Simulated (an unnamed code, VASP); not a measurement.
Ca: VASP beside the unnamed code

```
CELL_PARAMETERS angstrom
-2.24000 2.24000 2.20640
2.24000 -2.24000 2.20640
2.24000 2.24000 -2.20640
ATOMIC_POSITIONS crystal
Ca 0.00000 0.00000 0.00000
```

Change from the starting cell: strain +0.000 along x and y, -0.015 along z, atoms carried along.

Alike in both runs: task single point; functional r2SCAN; k mesh 16 × 16 × 16; occupations gaussian, width 0.15 eV; no spin polarisation.

|  | VASP | unnamed code |
| --- | --- | --- |
| version | VASP 6.6.1 | unnamed code |
| potentials or method | VASP PAW PBE potentials, release 64 (Ca_sv) | scalar-relativistic, plane waves, PAW |
| plane-wave cutoff (eV) | 520 | 500 |
| valence electrons in the cell | 10 | 10 |

VASP gave:

| Quantity | Value |
| --- | --- |
| gap on the k mesh at the Fermi level (eV) | none |
| pressure (GPa) | -0.3 |

Task: What did the unnamed code give for the same quantities?

Result: gap on the k mesh at the Fermi level (eV): none; pressure (GPa): -0.4.

VASP's potentials were made for PBE, not for r2SCAN. A gap of «none» marks a metal or a gap that the smearing closes.

Time and hardware:

|  | VASP | unnamed code |
| --- | --- | --- |
| wall time | not given | 21 s |
| run on | 1 core | 1 thread |
| processor | AMD EPYC 7R43 (Zen 3) | Arm Neoverse V1 |
| launch command | `mpirun -np 1 vasp_std > vasp.out` | `dft run input.yaml --threads 1 --pin off --max-ram 2560MiB --backend cpu --events-out ev --progress --plain --runs-dir out` |

Each run was timed once on a host shared with other jobs, which can slow it. A run may also have computed things that aren't shown. The unnamed code was a development build. These times show the scale of the cost.
